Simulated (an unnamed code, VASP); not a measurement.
One calculation of ZrPdSe4, two programs

```
Zr Pd Se
1.0
     5.34336    0.00000    0.00000
    -2.67168    4.62748    0.00000
     0.00000    0.00000    5.18307
Zr Pd Se
1 1 4
Direct
  0.33333 0.66667 0.00000
  0.00000 0.00000 0.00000
  0.66667 0.33333 0.00000
  0.49620 0.99240 0.50000
  0.00760 0.50380 0.50000
  0.49620 0.50380 0.50000
```

Change from the starting cell: species swapped into the TmAlCo4 type (P-6m2, No. 187).

Alike in both runs: functional PBE; k mesh 6 × 6 × 4; occupations gaussian, width 0.1 eV; no spin polarisation.

The unnamed code relaxed the structure, and its values are those at the end. VASP's run is a single point on that final structure, the one shown.

|  | VASP | unnamed code |
| --- | --- | --- |
| version | VASP 6.6.1 | unnamed code |
| potentials or method | VASP PAW PBE potentials, release 64 (Zr_sv, Pd, Se) | scalar-relativistic, plane waves, PAW |
| plane-wave cutoff (eV) | 520 | 420 |
| valence electrons in the cell | 46 | 94 |

|  | VASP | unnamed code | unnamed code less VASP |
| --- | --- | --- | --- |
| gap on the k mesh at the Fermi level (eV) | none | none | - |
| pressure (GPa) | 0.1 | 0.0 | -0.05 |
| rms of the force components (eV/Å) | 0.009 | 0.005 | -0.0047 |

A gap of «none» marks a metal or a gap that the smearing closes. With one functional, cell and mesh, what is left measures potentials, basis and numerics. VASP's potentials hold 46 valence electrons a cell and the unnamed code's 94, so a difference there can come from the potentials and not from the codes.

How long it took:

|  | unnamed code | VASP |
| --- | --- | --- |
| wall time | 101 s | not given |
| run on | 1 thread | 1 core |
| processor | Arm Neoverse V1 | Intel Xeon 6975P-C (Granite Rapids) |
| launch command | `dft run input.yaml --threads 1 --pin off --max-ram 2560MiB --backend cpu --events-out ev --progress --plain --runs-dir out` | `mpirun -np 1 vasp_std > vasp.out` |

Each time is that of a single run on a host shared with other jobs, which can slow it. The unnamed code's time covers its whole relaxation, of 6 steps. The unnamed code was a development build.
